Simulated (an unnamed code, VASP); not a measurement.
## MoS2: VASP beside the unnamed code

```
CELL_PARAMETERS angstrom
1.61252 0.93099 6.24343
-1.61252 0.93099 6.24343
0.00000 -1.86198 6.24343
ATOMIC_POSITIONS crystal
Mo 0.00000 0.00000 0.00000
S 0.74840 0.74840 0.74840
S 0.58490 0.58490 0.58490
```

Change from the starting cell: volume scaled by 1.06, crystal datasets.

Alike in both runs: task electric field gradients; functional LDA; k mesh 15 × 15 × 15; occupations fermi-dirac, width 0.05 eV; no spin polarisation.

```csv
,VASP,unnamed code
version,VASP 6.6.1,unnamed code
potentials or method,"VASP PAW LDA potentials, release 64 (Mo_sv, S), cutoff 520 eV","all-electron PAW with datasets made for the crystal, scalar-relativistic"
```

The unnamed code gave:

| Property | Result |
| --- | --- |
| pressure (GPa) | -7.0 |
| traceless stress, the component that is largest in VASP (GPa) | 3.98 |
| rms of the force components (eV/Å) | 0.080 |
| size of Vzz on the site where it differs most (V/Å²) | 87.0 |

Q: Estimate VASP's values.

A: Pressure (GPa): -6.9; traceless stress, the component that is largest in VASP (GPa): 3.95; rms of the force components (eV/Å): 0.074; size of Vzz on the site where it differs most (V/Å²): 89.7.

LDA's correlation is that of Perdew and Zunger in VASP and of Perdew and Wang (1992) in the unnamed code. Atom by atom the forces differ by 0.006 eV/Å (rms over components). The unnamed code ran all-electron here, and VASP with PAW potentials.

Time and hardware:

|  | VASP | unnamed code |
| --- | --- | --- |
| wall time | not given | 87 s |
| run on | 1 core | 1 thread |
| processor | virtual AMD Turin | Intel Xeon Platinum 8488C (Sapphire Rapids) |
| launch command | `mpirun -np 1 vasp_std > vasp.out` | `dft run input.yaml --threads 1 --pin off --max-ram 4096MiB --backend cpu --events-out ev --progress --plain --runs-dir out` |

Each run was timed once on a host shared with other jobs, which can slow it. A run may also have computed things that aren't shown. The unnamed code was a development build. These times show the scale of the cost.
